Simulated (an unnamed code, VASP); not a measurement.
Two plane-wave programs on Zr2Ti3C5

INCAR

```
PREC = Accurate ; ENCUT = 520
EDIFF = 1E-6 ; ISMEAR = 0
SIGMA = 0.1 ; LREAL = F
LASPH = T ; NELM = 80
ALGO = Normal ; ISIF = 2
LWAVE = F ; LCHARG = F
GGA = PE ; NBANDS = 51
```

The input KPOINTS:

```
Automatic mesh
0
Gamma
  6 6 6
```

POSCAR

```
Zr2Ti3C5
1.0
   -1.7070417600      2.4141216100      8.5352088000
    1.7070417600     -2.4141216100      8.5352088000
    1.7070417600      2.4141216100     -8.5352088000
Zr Ti C
2 3 5
Direct
    0.2000000000      0.2000000000      0.0000000000
    0.8000000000      0.8000000000      0.0000000000
    0.4000000000      0.4000000000      0.0000000000
    0.0000000000      0.0000000000      0.0000000000
    0.6000000000      0.6000000000      0.0000000000
    0.9000000000      0.4000000000      0.5000000000
    0.5000000000      0.0000000000      0.5000000000
    0.1000000000      0.6000000000      0.5000000000
    0.7000000000      0.2000000000      0.5000000000
    0.3000000000      0.8000000000      0.5000000000
```

Input for the unnamed code:

```yaml
crystal:
  lattice:
    - [-1.70704176, 2.41412161, 8.5352088]
    - [1.70704176, -2.41412161, 8.5352088]
    - [1.70704176, 2.41412161, -8.5352088]
  atoms:
    - { symbol: Zr, position: [0.2, 0.2, 0.0] }
    - { symbol: Zr, position: [0.8, 0.8, 0.0] }
    - { symbol: Ti, position: [0.4, 0.4, 0.0] }
    - { symbol: Ti, position: [0.0, 0.0, 0.0] }
    - { symbol: Ti, position: [0.6, 0.6, 0.0] }
    - { symbol: C, position: [0.9, 0.4, 0.5] }
    - { symbol: C, position: [0.5, 0.0, 0.5] }
    - { symbol: C, position: [0.1, 0.6, 0.5] }
    - { symbol: C, position: [0.7, 0.2, 0.5] }
    - { symbol: C, position: [0.3, 0.8, 0.5] }
basis:
  ecutwfc: 420
kpoints:
  mp_grid: { grid: [6, 6, 6] }
hamiltonian:
  xc: pbe
scf:
  occupations: { method: gaussian, width: 0.1 }
  lower_state_search: "off"
output:
  forces: true
  stress: true
  eigenvalues: true
```

Alike in both runs: task single point; functional PBE; k mesh 6 × 6 × 6; occupations gaussian, width 0.1 eV; no spin polarisation.

|  | VASP | unnamed code |
| --- | --- | --- |
| version | VASP 6.6.1 | unnamed code |
| potentials or method | VASP PAW PBE potentials, release 64 (Zr_sv, Ti_sv, C) | scalar-relativistic, plane waves, PAW |
| plane-wave cutoff (eV) | 520 | 420 |
| valence electrons in the cell | 80 | 80 |

The unnamed code gave:

- gap on the k mesh at the Fermi level (eV): none
- rms of the force components (eV/Å): 0.283

Task: Estimate VASP's values.

Result: gap on the k mesh at the Fermi level (eV): none; rms of the force components (eV/Å): 0.284.

Atom by atom the forces differ by 0.000 eV/Å (rms over components). A gap of «none» marks a metal or a gap that the smearing closes.

The k mesh is coarse, so the values compare programs but aren't converged.

Time and hardware:

- unnamed code: 11 s of wall time on 4 threads of an Intel Xeon at 2.5 GHz (Skylake/Cascade Lake), started by `dft run input.yaml --threads 4 --pin off --max-ram 8192MiB --backend cpu --events-out ev --progress --plain --runs-dir out`.

Each run was timed once on a host shared with other jobs, which can slow it. A run may also have computed things that aren't shown. The unnamed code was a development build. These times show the scale of the cost.
